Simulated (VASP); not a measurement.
# TeWO in VASP: settings compared, part 2 of 2

VASP 6.6.1. The steps go on from the part before.

## (3) Single point, LDA

File INCAR:

```
ALGO = Normal ; DIPOL = 0.5 0.5 0.294
EDIFF = 1E-7 ; ENCUT = 520
IDIPOL = 3 ; ISIF = 2
ISMEAR = 0 ; LASPH = T
LCHARG = F ; LDIPOL = T
LREAL = F ; LWAVE = F
NBANDS = 20 ; NELM = 60
PREC = Accurate ; SIGMA = 0.01
```

File KPOINTS:

```
k-points
0
Gamma
  12 12 1
```

File POSCAR:

```
TeWO
1.0
    3.1729583639      0.0000000000      0.0000000000
   -1.5864791819      2.7478625483      0.0000000000
    0.0000000000      0.0000000000     30.6454919224
W O Te
1 1 1
Direct
    0.3333333333      0.6666666667      0.3033886538
    0.6666666667      0.3333333333      0.3381098199
    0.6666666667      0.3333333333      0.2395446523
```

Potentials or basis: VASP PAW LDA potentials, release 64 (W_sv, O, Te).

Command:

```sh
cat potpaw_LDA.64/W_sv/POTCAR potpaw_LDA.64/O/POTCAR potpaw_LDA.64/Te/POTCAR > POTCAR
mpirun -np 1 vasp_std > vasp.out
```

OUTCAR:

```text
EDIFF = 1E-7
   ENCUT = 520
   ISIF = 2
   ISMEAR = 0
   LASPH = T
   LREAL = F
   NELM = 60
   PREC = Accurate

 ion  position               nearest neighbor table
   1  0.333  0.667  0.303-   2 2.12   2 2.12   2 2.12   3 2.68   3 2.68   3 2.68
   2  0.667  0.333  0.338-   1 2.12   1 2.12   1 2.12
   3  0.667  0.333  0.240-   1 2.68   1 2.68   1 2.68

  LATTYP: Found a hexagonal cell.
 ALAT       =     3.1729583639
 C/A-ratio  =     9.6583340869

  Lattice vectors:

 A1 = (   3.1729583639,   0.0000000000,   0.0000000000)
 A2 = (  -1.5864791819,   2.7478625483,   0.0000000000)
 A3 = (   0.0000000000,   0.0000000000,  30.6454919224)

Analysis of symmetry for initial positions (statically):
=====================================================================
 Subroutine PRICEL returns:
 Original cell was already a primitive cell.

 Routine SETGRP: Setting up the symmetry group for a
 hexagonal supercell.

 Subroutine GETGRP returns: Found  6 space group operations
 (whereof  6 operations were pure point group operations)
 out of a pool of 24 trial point group operations.

The static configuration has the point symmetry C_3v.

Analysis of symmetry for dynamics (positions and initial velocities):
=====================================================================
 Subroutine PRICEL returns:
 Original cell was already a primitive cell.

 Routine SETGRP: Setting up the symmetry group for a
 hexagonal supercell.

 Subroutine GETGRP returns: Found  6 space group operations
 (whereof  6 operations were pure point group operations)
 out of a pool of 24 trial point group operations.

The dynamic configuration has the point symmetry C_3v.

 Subroutine INISYM returns: Found  6 space group operations
 (whereof  6 operations are pure point group operations),
 and found     1 'primitive' translations

----------------------------------------------------------------------------------------

                                     Primitive cell

[... 110 lines left out ...]
   LORBIT       =      0    0 simple, 1 ext, 2 COOP (PROOUT), +10 PAW based schemes
   GGA     = CA    functional components
   LHFCALC =     F    Hartree Fock is set to
   AEXX    =    0.0000 exact exchange contribution
   IVDW    =     0    specifies the selected vdW correction
   LEPSILON=     F    determine dielectric tensor
   LRPA    =     F    only Hartree local field effects (RPA)
 non-spin polarized calculation
 Gauss-broadening in eV      SIGMA  =   0.01
  energy-cutoff  :      520.00
  volume of cell :      267.19
 maximum number of plane-waves:      7230
 NGX is ok and might be reduce to    24
   NGX = 11   NGY = 11   NGZ =113

 number of electron      25.9999997 magnetization

 dipolmoment           0.000000      0.000000      0.123234 electrons x Angstroem

 Free energy of the ion-electron system (eV)
  ---------------------------------------------------
  ext. energy  EPLUGINS =         0.00000000
  ---------------------------------------------------
  free energy    TOTEN  =       -25.50511056 eV

  energy without entropy =      -25.50511056  energy(sigma->0) =      -25.50511056

 E-fermi :  -2.1934     XC(G=0):  -2.5664

 val. band max:       -2.3030015721   @ k =   0.0000   0.0000   0.0000
 cond. band min:      -1.5993875743   @ k =   0.4167   0.0000   0.0000
 fundamental gap:      0.7036139979
 Fermi energy:        -2.1934364582

 k-point     1 :       0.0000    0.0000    0.0000
  band No.  band energies     occupation
      1     -76.9196      2.00000
      2     -41.4923      2.00000
      3     -41.1709      2.00000
      4     -41.1709      2.00000
      5     -21.4357      2.00000
      6     -17.0869      2.00000
[... 426 lines left out ...]
     19       4.9029      0.00000
     20       6.6511      0.00000

------------------------ aborting loop because EDIFF is reached ----------------------------------------

 vacuum level on the upper side and lower side of the slab       (xc-potential included)         1.250        -1.265

  FORCE on cell =-STRESS in cart. coord.  units (eV):
  Direction    XX          YY          ZZ          XY          YZ          ZX
  --------------------------------------------------------------------------------------
  -------------------------------------------------------------------------------------
  Total       -1.7030970     -1.7030970     -0.9770786     -0.0000000      0.0000000      0.0000000
  in kB      -10.2123098    -10.2123098     -5.8588732     -0.0000000      0.0000000      0.0000000
  external PRESSURE =      -8.7611643 kB  Pullay stress =       0.0000000 kB

 VOLUME and BASIS-vectors are now :
 -----------------------------------------------------------------------------
  energy-cutoff  :      520.00
  volume of cell :      267.19
      direct lattice vectors                 reciprocal lattice vectors
     3.172958364  0.000000000  0.000000000     0.315163291  0.181959611  0.000000000
    -1.586479182  2.747862548  0.000000000     0.000000000  0.363919222  0.000000000
     0.000000000  0.000000000 30.645491922     0.000000000  0.000000000  0.032631227

 POSITION                                       TOTAL-FORCE (eV/Angst)
 -----------------------------------------------------------------------------------
     -0.00000      1.83191      9.29749         0.000000     -0.000000      0.193202
      1.58648      0.91595     10.36154        -0.000000     -0.000000     -0.439273
      1.58648      0.91595      7.34096         0.000000      0.000000      0.246071
 -----------------------------------------------------------------------------------
    total drift:                               -0.000000     -0.000000     -0.000875

  FREE ENERGIE OF THE ION-ELECTRON SYSTEM (eV)
  ---------------------------------------------------
  free  energy   TOTEN  =       -25.5051105627 eV

  energy  without entropy=      -25.5051105627  energy(sigma->0) =      -25.50511056

 vacuum level on the upper side and lower side of the slab         3.880         1.320
```

OSZICAR:

```text
N       E                     dE             d eps       ncg     rms          rms(c)
DAV:   1     0.191397443028E+03    0.19140E+03   -0.12976E+04   920   0.984E+02
DAV:   2    -0.611851018282E+01   -0.19752E+03   -0.19073E+03  1020   0.230E+02
DAV:   3    -0.278421841472E+02   -0.21724E+02   -0.21518E+02  1020   0.772E+01
[... 19 lines left out ...]
DAV:  23    -0.255051091989E+02   -0.78652E-06   -0.16152E-08   804   0.461E-04    0.583E-04
DAV:  24    -0.255051101913E+02   -0.99242E-06   -0.50695E-08   648   0.985E-04    0.421E-04
DAV:  25    -0.255051103282E+02   -0.13683E-06   -0.71062E-09   676   0.451E-04    0.283E-04
DAV:  26    -0.255051104799E+02   -0.15172E-06   -0.18126E-09   588   0.202E-04    0.115E-04
DAV:  27    -0.255051105627E+02   -0.82764E-07   -0.80662E-10   628   0.140E-04
   1 F= -.25505111E+02 E0= -.25505111E+02  d E =-.287157E-56
```

stdout:

```text
POSCAR found type information on POSCAR W O Te
 POSCAR found :  3 types and       3 ions
 scaLAPACK will be used
 LDA part: xc-table for (Slater(with rela. corr.)+CA(PZ))
 , standard interpolation
 POSCAR, INCAR and KPOINTS ok, starting setup
 FFT: planning ... GRIDC
 FFT: planning ... GRID_SOFT
 FFT: planning ... GRID
 WAVECAR not read
 entering main loop
```

It took 82 s on 1 thread of Intel Xeon 6975P-C (Granite Rapids), shared host; peak memory 0.36 GiB.

Results:

```yaml
Free_energy: -25.5051 eV
Largest_force: 0.439 eV/Å
Band_gap_on_the_k_mesh: 0.70 eV (least direct gap 1.68 eV)
```

Forces in eV/Å, atoms in the order of the input:
```
W    0.000  0.000  0.193
O    0.000  0.000 -0.439
Te   0.000  0.000  0.246
```

Caveat: spin-orbit coupling is left out, which moves the levels of the heavy elements.

## (4) Single point, PBE

This run uses another cell than the first one.

File INCAR:

```
SYSTEM = TeWO
PREC = Accurate ; ENCUT = 520
EDIFF = 1E-7 ; ISMEAR = -1
SIGMA = 0.02 ; LREAL = .FALSE.
LASPH = .TRUE. ; NELM = 60
ALGO = Normal ; ISIF = 2
LWAVE = .FALSE. ; LCHARG = .FALSE.
LDIPOL = .TRUE. ; IDIPOL = 3
DIPOL = 0.5 0.5 0.294 ; GGA = PE
NBANDS = 20
```

File KPOINTS:

```
regular mesh
0
G
  12 12 1
  0 0 0
```

File POSCAR:

```
TeWO
1.0
    3.1873654155      0.0000000000      0.0000000000
   -1.5936827077      2.7603394210      0.0000000000
    0.0000000000      0.0000000000     30.6454919224
W O Te
1 1 1
Direct
    0.3333333333      0.6666666667      0.3034990449
    0.6666666667      0.3333333333      0.3384928180
    0.6666666667      0.3333333333      0.2390512631
```

Potentials or basis: VASP PAW PBE potentials, release 64 (W_sv, O, Te).

Command:

```sh
cat potpaw_PBE.64/W_sv/POTCAR potpaw_PBE.64/O/POTCAR potpaw_PBE.64/Te/POTCAR > POTCAR
mpirun -np 1 vasp_std > vasp.out
```

It took 1.8 min on 1 thread of Intel Xeon 6975P-C (Granite Rapids), shared host; peak memory 0.44 GiB.

It converged, with:

| Item | Value |
| --- | --- |
| Free energy | -22.8733 eV |
| Largest force | 0.091 eV/Å |
| Band gap on the k mesh | 0.70 eV (least direct gap 1.64 eV) |

Forces in eV/Å, atoms in the order of the input:
```
W    0.000  0.000 -0.075
O    0.000  0.000  0.091
Te   0.000  0.000 -0.016
```

Levels at points of the mesh, in eV from the valence-band top:
```
           k point  band 9  band 10  band 11  band 12  band 13  band 14  band 15  band 16  band 17  band 18
(0.00, 0.00, 0.00)   -5.41    -4.39    -1.15    -1.15     0.00     2.14     2.14     2.30     3.36     3.76
(0.50, 0.00, 0.00)   -5.11    -4.88    -3.13    -1.49    -1.20     0.71     2.11     2.57     3.75     4.76
```

Caveat: spin-orbit coupling is left out, which moves the levels of the heavy elements.

## (5) Single point, r2SCAN

File POSCAR:

```
TeWO
1.0
    3.1729583639      0.0000000000      0.0000000000
   -1.5864791819      2.7478625483      0.0000000000
    0.0000000000      0.0000000000     30.6454919224
W O Te
1 1 1
Direct
    0.3333333333      0.6666666667      0.3033886538
    0.6666666667      0.3333333333      0.3381098199
    0.6666666667      0.3333333333      0.2395446523
```

File INCAR.step1:

```
SYSTEM = TeWO
  PREC = Accurate
  ENCUT = 520
  ISMEAR = -1
  SIGMA = 0.02
  LREAL = .FALSE.
  LASPH = .TRUE.
  NELM = 80
  LDIPOL = .TRUE.
  IDIPOL = 3
  DIPOL = 0.5 0.5 0.294
  NBANDS = 20
  GGA = PE
  ALGO = Normal
  EDIFF = 1E-4
  LWAVE = .TRUE.
  LCHARG = .FALSE.
```

File INCAR.step2:

```
SYSTEM = TeWO
  PREC = Accurate
  ENCUT = 520
  EDIFF = 1E-6
  ISMEAR = -1
  SIGMA = 0.02
  LREAL = .FALSE.
  LASPH = .TRUE.
  NELM = 80
  ALGO = Normal
  ISIF = 2
  LWAVE = .FALSE.
  LCHARG = .TRUE.
  LDIPOL = .TRUE.
  IDIPOL = 3
  DIPOL = 0.5 0.5 0.294
  METAGGA = R2SCAN
  LMIXTAU = .TRUE.
  LELF = .TRUE.
  LVHAR = .TRUE.
  LVACPOTAV = .TRUE.
  NBANDS = 20
  ISTART = 1
```

KPOINTS is that of step 4.

Command:

```sh
cat potpaw_PBE.64/W_sv/POTCAR potpaw_PBE.64/O/POTCAR potpaw_PBE.64/Te/POTCAR > POTCAR
cp INCAR.step1 INCAR
mpirun -np 1 vasp_std > vasp.out
cp INCAR.step2 INCAR
mpirun -np 1 vasp_std > vasp.out
```

Wall time 5.2 min (1 thread of Intel Xeon 6975P-C (Granite Rapids), shared host); peak memory 0.45 GiB.

It converged, with:

```yaml
Free_energy: -84.5528 eV
Largest_force: 0.128 eV/Å
Band_gap_on_the_k_mesh: 0.86 eV (least direct gap 1.86 eV)
```

Forces in eV/Å, atoms in the order of the input:
```
W    0.000  0.000 -0.097
O    0.000  0.000  0.128
Te   0.000  0.000 -0.031
```

Levels at points of the mesh, in eV from the valence-band top:
| k point | band 10 | band 11 | band 12 | band 13 | band 14 | band 15 | band 16 | band 17 |
| --- | --- | --- | --- | --- | --- | --- | --- | --- |
| (0.00, 0.00, 0.00) | -4.65 | -1.24 | -1.24 | 0.00 | 2.35 | 2.35 | 2.77 | 3.65 |
| (0.50, 0.00, 0.00) | -5.16 | -3.34 | -1.63 | -1.28 | 0.86 | 2.26 | 2.83 | 4.07 |

Caveat: the PAW data sets were made with another functional, which shifts forces and pressure a little; spin-orbit coupling is left out, which moves the levels of the heavy elements.

## (6) Overview

```csv
level,potentials or basis,cell,smearing,gap on the mesh (eV),largest force (eV/Å)
PBE,"VASP PAW PBE potentials, release 64 (W_sv, O, Te)","a = 3.173, b = 3.173, c = 30.645 Å, angles 90.0, 90.0, 120.0°, 3 atoms, atomic positions A",fermi-dirac 0.02 eV,0.73,0.40
LDA,"VASP PAW LDA potentials, release 64 (W_sv, O, Te)","a = 3.173, b = 3.173, c = 30.645 Å, angles 90.0, 90.0, 120.0°, 3 atoms, atomic positions A",gaussian 0.01 eV,0.70,0.44
PBE,"VASP PAW PBE potentials, release 64 (W_sv, O, Te)","a = 3.187, b = 3.187, c = 30.645 Å, angles 90.0, 90.0, 120.0°, 3 atoms, atomic positions B",fermi-dirac 0.02 eV,0.70,0.09
r2SCAN,"VASP PAW PBE potentials, release 64 (W_sv, O, Te)","a = 3.173, b = 3.173, c = 30.645 Å, angles 90.0, 90.0, 120.0°, 3 atoms, atomic positions A",fermi-dirac 0.02 eV,0.86,0.13
```

Alike in all rows: task single point; no spin polarisation; k mesh 12 × 12 × 1; cutoff (eV) 520.

Caveats: spin-orbit coupling is left out, which moves the levels of the heavy elements; the PAW data sets were made with another functional, which shifts forces and pressure a little (at least some runs).

Total energies depend on the potentials used, so only differences within one code and one set of settings carry meaning.
